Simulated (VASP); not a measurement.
Input of a VASP 6.6.1 run:

Contents of INCAR:

```
ALGO = Normal
EDIFF = 1E-7
EDIFFG = -0.04
ENCUT = 500
GGA = PE
GGA_COMPAT = F
IBRION = 2
ISIF = 3
ISMEAR = 0
LASPH = T
LCHARG = F
LREAL = F
LWAVE = F
NELM = 120
NELMIN = 4
NSW = 90
PREC = Accurate
SIGMA = 0.1
```

The input KPOINTS:

```
k-points
0
Gamma
  6 6 6
```

Contents of POSCAR:

```
B3Ru
1.0
    3.2481489700      0.0000000000      0.0000000000
    0.0000000000      3.2481489700      0.0000000000
    0.0000000000      0.0000000000      3.2481489700
B Ru
3 1
Direct
    0.0000000000      0.5000000000      0.5000000000
    0.5000000000      0.0000000000      0.5000000000
    0.5000000000      0.5000000000      0.0000000000
    0.0000000000      0.0000000000      0.0000000000
```

Potentials or basis: VASP PAW PBE potentials, release 64 (B, Ru_pv).

Launch:

```bash
$ cat potpaw_PBE.64/B/POTCAR potpaw_PBE.64/Ru_pv/POTCAR > POTCAR
$ mpirun -np 1 vasp_std > vasp.out
```

(1) What does it give for the band gap on the k mesh?

(2) Estimate the relaxed cell.

(3) Estimate the relaxed volume.

(4) Predict the space group after relaxing (to 0.1 Å).

Answers

(1) zero (an odd number of electrons rules out a gap without spin polarisation).

(2) a = 3.190 Å, b = 3.190 Å, c = 3.190 Å, α = 90.00°, β = 90.00°, γ = 90.00°.

(3) 8.11 Å³/atom.

(4) Pm-3m (No. 221).

Caveat: an odd number of electrons without spin polarisation forces a metal; a magnetic or distorted state may lie lower.

Run time: the PBE cell relaxation behind this (4 atoms in its input) took 41 s (wall time) on one MPI rank of Intel Xeon (Emerald Rapids). The host was shared with other jobs.
